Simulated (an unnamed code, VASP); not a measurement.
**V: VASP beside the unnamed code**

File POSCAR:

```
V
1.0
    2.5690966245      0.0000000000      0.0000000000
   -1.2845483122      2.2249029415      0.0000000000
    0.0000000000      0.0000000000      4.6594993097
V
2
Direct
    0.3333333333      0.6666666667      0.2500000000
    0.6666666667      0.3333333333      0.7500000000
```

Contents of INCAR.step1:

```
ALGO = Normal
EDIFF = 1E-4
ENCUT = 520
GGA = PE
ISMEAR = -1
ISPIN = 2
LASPH = T
LCHARG = F
LMAXMIX = 4
LREAL = F
LWAVE = T
MAGMOM = 2 2
NBANDS = 24
NELM = 150
PREC = Accurate
SIGMA = 0.05
```

INCAR.step2

```
ALGO = Normal
EDIFF = 1E-6
ENCUT = 520
ISIF = 2
ISMEAR = -1
ISPIN = 2
ISTART = 1
LASPH = T
LCHARG = T
LELF = T
LMAXMIX = 4
LMIXTAU = T
LORBIT = 11
LREAL = F
LVHAR = T
LWAVE = F
MAGMOM = 2 2
METAGGA = R2SCAN
NBANDS = 24
NELM = 150
PREC = Accurate
SIGMA = 0.05
```

File KPOINTS:

```
k-points
0
Gamma
  12 12 6
```

File input.yaml:

```yaml
crystal:
  lattice:
    - [2.5690966245, 0.0, 0.0]
    - [-1.2845483122, 2.2249029415, 0.0]
    - [0.0, 0.0, 4.6594993097]
  atoms:
    - { symbol: V, position: [0.3333333333, 0.6666666667, 0.25], spin: 2.0 }
    - { symbol: V, position: [0.6666666667, 0.3333333333, 0.75], spin: 2.0 }
hamiltonian:
  xc: r2scan
  pseudopotentials: { kind: paw }
magnetization:
  spin_polarized: true
kpoints:
  mp_grid: { grid: [12, 12, 6] }
scf:
  occupations: { method: fermi_dirac, width: 0.05 }
output:
  forces: true
  stress: true
  eigenvalues: true
```

Alike in both runs: task single point; functional r2SCAN; k mesh 12 × 12 × 6; occupations fermi-dirac, width 0.05 eV; collinear spin.

|  | VASP | unnamed code |
| --- | --- | --- |
| version | VASP 6.6.1 | unnamed code |
| potentials or method | VASP PAW PBE potentials, release 64 (V_sv) | unnamed-code PAW |
| plane-wave cutoff (eV) | 520 | 500 |
| valence electrons in the cell | 26 | 26 |

```csv
,VASP,unnamed code,unnamed code less VASP
gap on the k mesh at the Fermi level (eV),none,none,-
pressure (GPa),5.0,4.3,-0.72
"traceless stress, the component that is largest in VASP (GPa)",-0.94,-0.88,+0.060
net moment per atom (μB),0.00,0.00,0.000
```

VASP's potentials were made for PBE, not for r2SCAN. A gap of «none» marks a metal or a gap that the smearing closes.

Noted on the unnamed code's run: the magnetic or orbital state may not be the lowest.

Time and hardware:

- unnamed code: 21 s of wall time on 2 threads of an AMD EPYC 7R43 (Zen 3), started by `dft run input.yaml --threads 2 --pin off --max-ram 5632MiB --backend cpu --events-out ev --progress --plain --runs-dir out`.

Each time is that of a single run on a host shared with other jobs, which can slow it. A time includes anything else that the run computed. The unnamed code was a development build.
